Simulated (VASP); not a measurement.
Crystal: Mn.

```
CELL_PARAMETERS angstrom
2.33246 0.00000 0.00000
0.00000 2.33246 0.00000
0.00000 0.00000 2.33246
ATOMIC_POSITIONS crystal
Mn 0.00000 0.00000 0.00000
```

| Quantity | Value |
| --- | --- |
| Program | VASP 6.6.1 |
| Task | relaxation of cell and atoms |
| Functional | LDA |
| Potentials or basis | VASP PAW LDA potentials, release 64 (Mn_pv) |
| Cutoff | 600 eV |
| k mesh | 13 × 13 × 13 |
| Occupations | fermi-dirac, width 0.1 eV |
| Spin | no spin polarisation |

At the start: pressure -25.2 GPa; volume 12.69 Å³/atom.

Problem. How do energy, volume and symmetry change on relaxing?

Solution. Over 7 steps the energy falls by 139.7 meV/atom and the volume is 11.12 Å³/atom (-12.4 %); space group Pm-3m (No. 221, to 0.05 Å).

Step by step:
| step | energy change (eV) | largest force (eV/Å) | pressure (GPa) | volume (Å³) |
| --- | --- | --- | --- | --- |
| 1 | 0.0000 | 0.0000 | -25.23 | 12.69 |
| 2 | 0.1602 | 0.0000 | 63.96 | 9.36 |
| 3 | -0.1394 | 0.0000 | -1.55 | 11.18 |
| 4 | -0.1397 | 0.0000 | -0.41 | 11.12 |
| 5 | -0.1397 | 0.0000 | 0.38 | 11.09 |
| 6 | -0.1397 | 0.0000 | -0.24 | 11.13 |
| 7 | -0.1397 | 0.0000 | -0.09 | 11.12 |

Final structure:
```
CELL_PARAMETERS angstrom
2.23184 0.00000 0.00000
0.00000 2.23184 0.00000
0.00000 0.00000 2.23184
ATOMIC_POSITIONS crystal
Mn 0.00000 0.00000 0.00000
```

Caveat: the run has no spin polarisation.

Timing: the LDA cell relaxation behind this took 23 s of wall time on one MPI rank of AMD EPYC 9R45 (Zen 5). Launch command: `mpirun -np 1 vasp_std > vasp.out`. The host was shared with other jobs, which can slow a run.
